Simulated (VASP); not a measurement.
# MnO2 (R-3m) in VASP: a series of runs

MnO2 is run at these levels: PBE, r2SCAN+D4; tasks: single point.

All numbers are computed with VASP 6.6.1; they aren't measurements. Logs are shortened: lines on timing, memory, paths and dates and some standing lists are left out, and cuts for length are marked.

### Step 1. The cell of the first run

It takes space group R-3m (No. 166, trigonal). Conventional cell: a = 3.069 Å, b = 3.069 Å, c = 14.774 Å, α = 90.00°, β = 90.00°, γ = 120.00°. Within 2.7 Å of Mn (site symmetry -3m) lie 6 O at 2.04 Å. Within 2.8 Å of O (site symmetry 3m) lie 3 Mn at 2.04 Å and 3 O at 2.70 Å.

### Step 2. Single point, PBE, collinear spin, ferromagnetic start

INCAR reads:

```
PREC = Accurate
ENCUT = 600
EDIFF = 1E-6
ISMEAR = 0
SIGMA = 0.1
LREAL = F
LASPH = T
NELM = 200
ALGO = Normal
ISIF = 2
LWAVE = F
LCHARG = F
ISPIN = 2
MAGMOM = 2.74 0 0
LORBIT = 11
LMAXMIX = 4
GGA = PE
NBANDS = 24
GGA_COMPAT = F
```

KPOINTS reads:

```
Automatic mesh
0
Gamma
  3 3 3
```

POSCAR reads:

```
MnO2
1.0
    1.5346205014      0.8860135596      4.9246875701
   -1.5346205014      0.8860135596      4.9246875701
    0.0000000000     -1.7720271192      4.9246875701
Mn O
1 2
Direct
    0.0000000000      0.0000000000      0.0000000000
    0.2643644900      0.2643644900      0.2643644900
    0.7356355100      0.7356355100      0.7356355100
```

Potentials or basis: VASP PAW PBE potentials, release 64 (Mn_pv, O).

On the command line:

```sh
> cat potpaw_PBE.64/Mn_pv/POTCAR potpaw_PBE.64/O/POTCAR > POTCAR
> mpirun -np 1 vasp_std > vasp.out
```

OUTCAR:

```text
PREC = Accurate
   ENCUT = 600
   EDIFF = 1E-6
   ISMEAR = 0
   LREAL = F
   LASPH = T
   NELM = 200
   ISIF = 2
   ISPIN = 2
   LORBIT = 11
   GGA = PE

 ion  position               nearest neighbor table
   1  0.000  0.000  0.000-   3 2.04   3 2.04   2 2.04   2 2.04   3 2.04   2 2.04
   2  0.264  0.264  0.264-   1 2.04   1 2.04   1 2.04
   3  0.736  0.736  0.736-   1 2.04   1 2.04   1 2.04

  LATTYP: Found a trigonal (rhomboedric) cell.
 ALAT       =     5.2337966883
 COS(alpha) =     0.8280515398

  Lattice vectors:

 A1 = (   1.5346205014,   0.8860135596,   4.9246875701)
 A2 = (  -1.5346205014,   0.8860135596,   4.9246875701)
 A3 = (   0.0000000000,  -1.7720271192,   4.9246875701)

Analysis of symmetry for initial positions (statically):
=====================================================================
 Subroutine PRICEL returns:
 Original cell was already a primitive cell.

 Routine SETGRP: Setting up the symmetry group for a
 trigonal (rhombohedral) supercell.

 Subroutine GETGRP returns: Found 12 space group operations
 (whereof 12 operations were pure point group operations)
 out of a pool of 12 trial point group operations.

The static configuration has the point symmetry D_3d.

Analysis of symmetry for dynamics (positions and initial velocities):
=====================================================================
 Subroutine PRICEL returns:
 Original cell was already a primitive cell.

 Routine SETGRP: Setting up the symmetry group for a
 trigonal (rhombohedral) supercell.

 Subroutine GETGRP returns: Found 12 space group operations
 (whereof 12 operations were pure point group operations)
 out of a pool of 12 trial point group operations.

The dynamic configuration has the point symmetry D_3d.

Analysis of structural, dynamic, and magnetic symmetry:
=====================================================================
 Subroutine PRICEL returns:
 Original cell was already a primitive cell.

 Routine SETGRP: Setting up the symmetry group for a
 trigonal (rhombohedral) supercell.

 Subroutine GETGRP returns: Found 12 space group operations
 (whereof 12 operations were pure point group operations)
 out of a pool of 12 trial point group operations.

The overall configuration has the point symmetry D_3d.

 Subroutine INISYM returns: Found 12 space group operations
 (whereof 12 operations are pure point group operations),
 and found     1 'primitive' translations

----------------------------------------------------------------------------------------

                                     Primitive cell

  volume of cell :      40.1764

  direct lattice vectors                    reciprocal lattice vectors
     1.534620501  0.886013560  4.924687570     0.325813450  0.188108483  0.067686189
    -1.534620501  0.886013560  4.924687570    -0.325813450  0.188108483  0.067686189
     0.000000000 -1.772027119  4.924687570     0.000000000 -0.376216966  0.067686189

  length of vectors
     5.233796688  5.233796688  5.233796688     0.382257277  0.382257277  0.382257277

  position of ions in fractional coordinates (direct lattice)
     0.000000000  0.000000000  0.000000000
     0.264364490  0.264364490  0.264364490
     0.735635510  0.735635510  0.735635510

  ion indices of the primitive-cell ions
   primitive index   ion index
                 1           1
                 2           2
                 3           3

----------------------------------------------------------------------------------------

 KPOINTS: Automatic mesh

Automatic generation of k-mesh.
 Grid dimensions read from file:
 generate k-points for:    3    3    3

 Generating k-lattice:

  Cartesian coordinates                     Fractional coordinates (reciprocal lattice)
     0.108604483  0.062702828  0.022562063     0.333333333 -0.000000000  0.000000000
    -0.108604483  0.062702828  0.022562063    -0.000000000  0.333333333  0.000000000
     0.000000000 -0.125405655  0.022562063     0.000000000  0.000000000  0.333333333

  Length of vectors
     0.127419092  0.127419092  0.127419092

  Shift w.r.t. Gamma in fractional coordinates (k-lattice)
     0.000000000  0.000000000  0.000000000

 Subroutine IBZKPT returns following result:
 ===========================================

 Found      6 irreducible k-points:

 Following reciprocal coordinates:
            Coordinates               Weight
  0.000000  0.000000  0.000000      1.000000
  0.333333 -0.000000 -0.000000      6.000000
  0.333333  0.333333  0.000000      6.000000
 -0.333333  0.333333  0.000000      6.000000
  0.333333  0.333333  0.333333      2.000000
 -0.333333  0.333333  0.333333      6.000000
   k-points           NKPTS =      6   k-points in BZ     NKDIM =      6   number of bands    NBANDS=     24
   number of dos      NEDOS =    301   number of ions     NIONS =      3
   total plane-waves  NPLWV =  74088
   dimension x,y,z NGX =    42 NGY =   42 NGZ =   42
   dimension x,y,z NGXF=    84 NGYF=   84 NGZF=   84
   ions per type =               1   2
   NGX,Y,Z   is equivalent  to a cutoff of  13.34, 13.34, 13.34 a.u.
   NGXF,Y,Z  is equivalent  to a cutoff of  26.68, 26.68, 26.68 a.u.
 SYSTEM =  unknown system
   PREC   = accura    normal or accurate (medium, high low for compatibility)
   ISTART =      0    job   : 0-new  1-cont  2-samecut
   ICHARG =      2    charge: 1-file 2-atom 10-const
   ISPIN  =      2    spin polarized calculation?
   LNONCOLLINEAR =      F non collinear calculations
   LSORBIT =      F    spin-orbit coupling
   LASPH  =      T    aspherical Exc in radial PAW
   ENCUT  =  600.0 eV  44.10 Ry    6.64 a.u.  10.45 10.45 10.45*2*pi/ulx,y,z
   NELM   =    200;   NELMIN=  2; NELMDL= -5     # of ELM steps
   EDIFF  = 0.1E-05   stopping-criterion for ELM
   LREAL  =      F    real-space projection
   EDIFFG = 0.1E-04   stopping-criterion for IOM
   NSW    =      0    number of steps for IOM
   IBRION =     -1    ionic relax: 0-MD 1-quasi-New 2-CG
   NFREE  =      0    steps in history (QN), initial steepest desc. (CG)
   ISIF   =      2    stress and relaxation
   ISYM   =      2    0-nonsym 1-usesym 2-fastsym
   POTIM  = 0.5000    time-step for ionic-motion
   TEBEG  =    0.0;   TEEND  =   0.0 temperature during run
   PSTRESS=    0.0 pullay stress
   NELECT =      25.0000    total number of electrons
   NUPDOWN=      -1.0000    fix difference up-down
   EMIN   =  10.00;   EMAX   =-10.00  energy-range for DOS
   EFERMI =   0.00;   METHOD = LEGACY
   ISMEAR =     0;   SIGMA  =   0.10  broadening in eV -4-tet -1-fermi 0-gaus
   EFERMI_NEDOS =   21; number of points for ismear=-14 and -15
   IALGO  =     38    algorithm
   IMIX   =      4    mixing-type and parameters
     AMIX     =   0.40;   BMIX     =  1.00
     AMIX_MAG =   1.60;   BMIX_MAG =  1.00
  volume/ion in A,a.u.               =      13.39        90.37
  Fermi-wavevector in a.u.,A,eV,Ry     =   1.397648  2.641171 26.577883  1.953419
  Thomas-Fermi vector in A             =   2.520883
   LORBIT       =     11    0 simple, 1 ext, 2 COOP (PROOUT), +10 PAW based schemes
   GGA     = PE    functional components
   LHFCALC =     F    Hartree Fock is set to
   AEXX    =    0.0000 exact exchange contribution
   IVDW    =     0    specifies the selected vdW correction
   LEPSILON=     F    determine dielectric tensor
   LRPA    =     F    only Hartree local field effects (RPA)
 spin polarized calculation
 Gauss-broadening in eV      SIGMA  =   0.10
  energy-cutoff  :      600.00
  volume of cell :       40.18
 maximum number of plane-waves:      1354
 NGX is ok and might be reduce to    42
   NGX = 21   NGY = 21   NGZ = 21

 number of electron      25.0000002 magnetization       3.0000666

 Free energy of the ion-electron system (eV)
  ---------------------------------------------------
  ext. energy  EPLUGINS =         0.00000000
  ---------------------------------------------------
  free energy    TOTEN  =       -23.25914358 eV

  energy without entropy =      -23.25914358  energy(sigma->0) =      -23.25914358

 E-fermi :   1.2029     XC(G=0):  -9.7356

 val. band max:        0.6764688652   @ k =   0.3333   0.3333   0.3333
 cond. band min:       2.1771692955   @ k =  -0.3333   0.3333   0.3333
 fundamental gap:      1.5007004303
 Fermi energy:         1.2028832145

 spin component 1

 k-point     1 :       0.0000    0.0000    0.0000
  band No.  band energies     occupation
      1     -49.2008      1.00000
      2     -49.1732      1.00000
      3     -49.1732      1.00000
      4     -16.8474      1.00000
      5     -15.2994      1.00000
      6      -3.8088      1.00000
[... 16 lines left out ...]
     23      22.1851      0.00000
     24      22.1851      0.00000
[... 111 lines left out ...]
      1     -49.2205      1.00000
      2     -49.1937      1.00000
      3     -49.1844      1.00000
      4     -16.0484      1.00000
      5     -15.5179      1.00000
      6      -3.9249      1.00000
[... 16 lines left out ...]
     23      19.4668      0.00000
     24      21.8439      0.00000
 Fermi energy:         1.2028832145

 spin component 2

 k-point     1 :       0.0000    0.0000    0.0000
  band No.  band energies     occupation
      1     -45.8186      1.00000
      2     -45.8186      1.00000
      3     -45.6397      1.00000
      4     -16.9341      1.00000
      5     -15.4541      1.00000
      6      -3.0553      1.00000
[... 16 lines left out ...]
     23      22.8453      0.00000
     24      22.8453      0.00000
[... 112 lines left out ...]
      2     -45.8318      1.00000
      3     -45.6302      1.00000
      4     -16.1674      1.00000
      5     -15.6553      1.00000
      6      -3.2494      1.00000
[... 16 lines left out ...]
     23      20.3564      0.00000
     24      22.0885      0.00000

------------------------ aborting loop because EDIFF is reached ----------------------------------------

  FORCE on cell =-STRESS in cart. coord.  units (eV):
  Direction    XX          YY          ZZ          XY          YZ          ZX
  --------------------------------------------------------------------------------------
  -------------------------------------------------------------------------------------
  Total       -6.3457425     -6.3457425     -3.7876170      0.0000000     -0.0000000      0.0000000
  in kB     -253.0589665   -253.0589665   -151.0446468      0.0000000     -0.0000000      0.0000000
  external PRESSURE =    -219.0541932 kB  Pullay stress =       0.0000000 kB

 VOLUME and BASIS-vectors are now :
 -----------------------------------------------------------------------------
  energy-cutoff  :      600.00
  volume of cell :       40.18
      direct lattice vectors                 reciprocal lattice vectors
     1.534620501  0.886013560  4.924687570     0.325813450  0.188108483  0.067686189
    -1.534620501  0.886013560  4.924687570    -0.325813450  0.188108483  0.067686189
     0.000000000 -1.772027119  4.924687570     0.000000000 -0.376216966  0.067686189

 POSITION                                       TOTAL-FORCE (eV/Angst)
 -----------------------------------------------------------------------------------
      0.00000      0.00000      0.00000         0.000000     -0.000000      0.000000
      0.00000      0.00000      3.90574        -0.000000      0.000000      1.872834
      0.00000      0.00000     10.86833        -0.000000     -0.000000     -1.872834
 -----------------------------------------------------------------------------------
    total drift:                               -0.000000     -0.000000      0.000000

  FREE ENERGIE OF THE ION-ELECTRON SYSTEM (eV)
  ---------------------------------------------------
  free  energy   TOTEN  =       -23.2591435772 eV

  energy  without entropy=      -23.2591435772  energy(sigma->0) =      -23.25914358

 total charge

# of ion       s       p       d       tot
------------------------------------------
    1        0.280   6.312   4.745  11.337
    2        1.579   3.305   0.000   4.884
    3        1.579   3.305   0.000   4.884
--------------------------------------------------
tot          3.438  12.921   4.745  21.104

 magnetization (x)

# of ion       s       p       d       tot
------------------------------------------
    1        0.034   0.035   3.048   3.117
    2        0.004  -0.094   0.000  -0.090
    3        0.004  -0.094   0.000  -0.090
--------------------------------------------------
tot          0.041  -0.152   3.048   2.937
```

Wall time 28 s (1 thread of AMD EPYC 9R45 (Zen 5), shared host); peak memory 0.27 GiB.

What came out:

| Quantity | Value |
| --- | --- |
| Free energy | -23.2591 eV |
| Pressure | -21.9 GPa |
| Largest force | 1.873 eV/Å |
| Band gap on the k mesh | 1.50 eV (least direct gap 1.66 eV) |
| Net moment | 3.00 μB per cell |
| Site moments | Mn +3.12; O -0.09 μB |
| Valence electrons inside the program's atomic spheres | Mn 11.34; O 4.88 |

Forces in eV/Å, atoms in the order of the input:
```
Mn   0.000  0.000  0.000
O    0.000  0.000  1.873
O    0.000  0.000 -1.873
```

Caveat: the k points lie up to 0.80 Å⁻¹ apart; an odd mesh through Γ misses points on the zone boundary, where band edges can lie; a cell with one magnetic atom can't hold antiferromagnetic order, which such compounds often take; forces of over 1 eV/Å act on the atoms, so gaps and moduli don't describe the material at rest.

### Step 3. Single point, PBE

This run uses another cell than the first one, of 10.80 Å³/atom.

INCAR reads:

```
  PREC = Accurate
  ENCUT = 600
  EDIFF = 1E-6
  ISMEAR = 0
  SIGMA = 0.1
  LREAL = False
  LASPH = True
  NELM = 120
  ALGO = Normal
  ISIF = 2
  LWAVE = False
  LCHARG = False
  GGA = PE
  NBANDS = 20
  GGA_COMPAT = False
```

KPOINTS reads:

```
Automatic mesh
0
Gamma
  6 6 6
```

POSCAR reads:

```
MnO2
1.0
    1.4284348394      0.8247072390      4.5839315268
   -1.4284348394      0.8247072390      4.5839315268
    0.0000000000     -1.6494144781      4.5839315268
Mn O
1 2
Direct
    0.0000000000      0.0000000000      0.0000000000
    0.2643644900      0.2643644900      0.2643644900
    0.7356355100      0.7356355100      0.7356355100
```

Potentials or basis: VASP PAW PBE potentials, release 64 (Mn_pv, O).

On the command line:

```sh
> cat potpaw_PBE.64/Mn_pv/POTCAR potpaw_PBE.64/O/POTCAR > POTCAR
> mpirun -np 1 vasp_std > vasp.out
```

Wall time 38 s (1 thread of AMD EPYC 9R45 (Zen 5), shared host); peak memory 0.2 GiB.

Results (log left out):

```
Free energy            : -22.6480 eV
Pressure               : -4.2 GPa
Largest force          : 0.117 eV/Å
Band gap on the k mesh : zero (an odd number of electrons rules out a gap without spin polarisation)
```

Forces on the atoms (eV/Å):
```
Mn   0.000  0.000  0.000
O    0.000  0.000  0.117
O    0.000  0.000 -0.117
```

Stress tensor (GPa, compression positive):
```
-6.51  0.00  0.00
 0.00 -6.51  0.00
 0.00  0.00  0.55
```

Levels at points of the mesh, in eV from the Fermi level:
```tsv
k point	band 9	band 10	band 11	band 12	band 13	band 14	band 15	band 16	band 17	band 18
(0.00, 0.00, 0.00)	-1.72	-1.72	-1.48	-0.80	-0.80	0.96	3.39	3.39	7.15	10.49
(0.50, 0.00, 0.00)	-4.05	-3.10	-2.56	-0.24	-0.19	0.30	2.71	3.26	11.99	13.49
(0.50, 0.50, 0.00)	-3.49	-3.20	-2.27	-0.41	-0.19	0.26	2.87	3.33	11.15	12.35
(0.50, 0.50, 0.50)	-2.80	-1.77	-1.77	-0.79	-0.79	1.05	3.41	3.41	9.21	9.60
```

Caveat: the k points lie up to 0.43 Å⁻¹ apart, too coarse for converged energies and pressures of a metal; an odd number of electrons without spin polarisation forces a metal; a magnetic or distorted state may lie lower; the run has no spin polarisation; semilocal functionals often make such compounds metallic where correlation or magnetic order opens a gap, which also shifts bond lengths.

### Step 4. Single point, r2SCAN+D4, collinear spin, ferromagnetic start

This run uses another cell than the first one, of 10.80 Å³/atom.

POSCAR is that of step 3.

INCAR.step1 reads:

```
  PREC = Accurate
  ENCUT = 660
  ISMEAR = -4
  SIGMA = 0.1
  LREAL = False
  LASPH = True
  NELM = 200
  ISPIN = 2
  MAGMOM = 2.74 0 0
  LMAXMIX = 4
  NBANDS = 24
  GGA = PE
  ALGO = Normal
  EDIFF = 1E-5
  LWAVE = True
  LCHARG = False
  GGA_COMPAT = False
```

INCAR.step2 reads:

```
  PREC = Accurate
  ENCUT = 660
  EDIFF = 1E-6
  ISMEAR = -4
  SIGMA = 0.1
  LREAL = False
  LASPH = True
  NELM = 200
  ALGO = Normal
  ISIF = 2
  LWAVE = False
  LCHARG = True
  ISPIN = 2
  MAGMOM = 2.74 0 0
  LORBIT = 11
  LMAXMIX = 4
  METAGGA = R2SCAN
  LMIXTAU = True
  IVDW = 13
  LELF = True
  LVHAR = True
  VDW_S6 = 1.0
  VDW_S8 = 0.6018749
  VDW_A1 = 0.51559235
  VDW_A2 = 5.77342911
  NBANDS = 24
  ISTART = 1
  GGA_COMPAT = False
```

KPOINTS reads:

```
regular mesh
0
Gamma
  3 3 3
```

On the command line:

```sh
> cat potpaw_PBE.64/Mn_pv/POTCAR potpaw_PBE.64/O/POTCAR > POTCAR
> cp INCAR.step1 INCAR
> mpirun -np 1 vasp_std > vasp.out
> cp INCAR.step2 INCAR
> mpirun -np 1 vasp_std > vasp.out
```

Wall time 1.7 min (1 thread of AMD EPYC 9R45 (Zen 5), shared host); peak memory 0.31 GiB.

Results (log left out):

```yaml
Free_energy: -32.7347 eV
Pressure: -0.5 GPa
Largest_force: 0.070 eV/Å
Band_gap_on_the_k_mesh: 2.06 eV
Net_moment: 3.00 μB per cell
Site_moments: Mn +2.96; O -0.01 μB
Valence_electrons_inside_the_program's_atomic_spheres: Mn 11.71; O 5.04
Dispersion_energy_per_atom: -0.074 eV
```

Forces in eV/Å, atoms in the order of the input:
```
Mn   0.000  0.000  0.000
O    0.000  0.000 -0.070
O    0.000  0.000  0.070
```

Stress tensor (GPa, compression positive):
```
-0.41  0.00  0.00
 0.00 -0.41  0.00
 0.00  0.00 -0.56
```

Levels at points of the mesh, in eV from the valence-band top:
Spin up:
| k point | band 10 | band 11 | band 12 | band 13 | band 14 | band 15 | band 16 | band 17 | band 18 | band 19 |
| --- | --- | --- | --- | --- | --- | --- | --- | --- | --- | --- |
| (0.00, 0.00, 0.00) | -2.58 | -0.85 | -0.85 | -0.61 | -0.32 | 3.56 | 3.56 | 8.32 | 11.63 | 16.38 |
Spin down:
```tsv
k point	band 7	band 8	band 9	band 10	band 11	band 12	band 13	band 14	band 15	band 16
(0.00, 0.00, 0.00)	-4.65	-4.65	-0.89	-0.89	-0.51	2.06	2.06	3.68	5.15	5.15
```

Caveat: the k points lie up to 0.86 Å⁻¹ apart; the PAW data sets were made with another functional, which shifts forces and pressure a little; an odd mesh through Γ misses points on the zone boundary, where band edges can lie; a cell with one magnetic atom can't hold antiferromagnetic order, which such compounds often take.

[end of part 1 of 2]
